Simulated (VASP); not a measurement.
A run of VASP 6.6.1 is set up as follows.

The input INCAR:

```
SYSTEM = Ga3Sb
  PREC = Accurate
  ENCUT = 520
  EDIFF = 1E-6
  ISMEAR = 0
  SIGMA = 0.1
  LREAL = .FALSE.
  LASPH = .TRUE.
  NELM = 80
  ALGO = Normal
  ISIF = 2
  LWAVE = .FALSE.
  LCHARG = .TRUE.
  GGA = PS
  LELF = .TRUE.
  LVHAR = .TRUE.
  NBANDS = 30
```

Contents of KPOINTS:

```
regular mesh
0
G
  6 6 6
  0 0 0
```

File POSCAR:

```
Ga3Sb
1.0
   -2.1587990000      2.1587990000      4.7604840000
    2.1587990000     -2.1587990000      4.7604840000
    2.1587990000      2.1587990000     -4.7604840000
Ga Sb
3 1
Direct
    0.7500000000      0.2500000000      0.5000000000
    0.2500000000      0.7500000000      0.5000000000
    0.5000000000      0.5000000000      0.0000000000
    0.0000000000      0.0000000000      0.0000000000
```

Potentials or basis: VASP PAW PBE potentials, release 64 (Ga_d, Sb).

Run with:

```sh
$ cat potpaw_PBE.64/Ga_d/POTCAR potpaw_PBE.64/Sb/POTCAR > POTCAR
$ mpirun -np 1 vasp_std > vasp.out
```

(1) What does it give for the pressure?

(2) Estimate the band gap on the k mesh.

## Answers

(1) -3.2 GPa.

(2) zero (bands 22 and 23 overlap by 3.85 eV).

Caveat: the cell stands under tension; the PAW data sets were made with another functional, which shifts forces and pressure a little; spin-orbit coupling is left out, which moves the levels of the heavy elements.

The PBEsol single point behind this (4 atoms in its input) took 3.1 min of wall time on one MPI rank of Intel Xeon Platinum 8259CL (Skylake/Cascade Lake). The host was shared, so the time is rough.
